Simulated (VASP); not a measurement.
**VGe3: single point with PBE**

Crystal: VGe3.

```
V Ge
1.0
     0.00000    3.27856    3.27856
     3.27856    0.00000    3.27856
     3.27856    3.27856    0.00000
V Ge
1 3
Direct
  0.00000 0.00000 0.00000
  0.50000 0.50000 0.50000
  0.25000 0.25000 0.25000
  0.75000 0.75000 0.75000
```

| Item | Value |
| --- | --- |
| Program | VASP 6.6.1 |
| Task | single point |
| Functional | PBE |
| Potentials or basis | VASP PAW PBE potentials, release 64 (V_sv, Ge_d) |
| Cutoff | 500 eV |
| k mesh | 6 × 6 × 6 |
| Occupations | gaussian, width 0.1 eV |
| Spin | collinear spin, ferromagnetic start |
| Starting moments | [2.31, 0.0, 0.0, 0.0] μB |

```json
{
 "Pressure": "0.3 GPa",
 "Net moment": "3.18 μB per cell",
 "Site moments": "V +2.50; Ge +0.02, +0.03 μB",
 "Valence electrons inside the program's atomic spheres": "V 11.38; Ge 12.21, 12.26"
}
```

Levels at points of the mesh, in eV from the Fermi level:
Spin up:
```
           k point  band 27  band 28  band 29  band 30  band 31  band 32
(0.00, 0.00, 0.00)    -1.27    -1.27    -0.96    -0.96     1.96     1.96
(0.50, 0.00, 0.00)    -1.32    -0.84    -0.84     1.06     1.15     1.15
(0.50, 0.50, 0.00)    -0.87    -0.61    -0.10     0.78     3.55     4.32
```
Spin down:
```csv
k point,band 24,band 25,band 26,band 27,band 28,band 29
"(0.00, 0.00, 0.00)",-2.65,-2.65,-1.21,-1.21,-1.21,1.09
"(0.50, 0.00, 0.00)",-3.36,-1.44,-1.00,-1.00,0.98,0.98
"(0.50, 0.50, 0.00)",-4.59,-2.23,0.81,0.81,1.72,2.22
```

Run time: 48 s on 1 thread of Intel(R) Xeon(R) 6975P-C (Granite Rapids), on a shared host, peak memory 0.26 GiB.
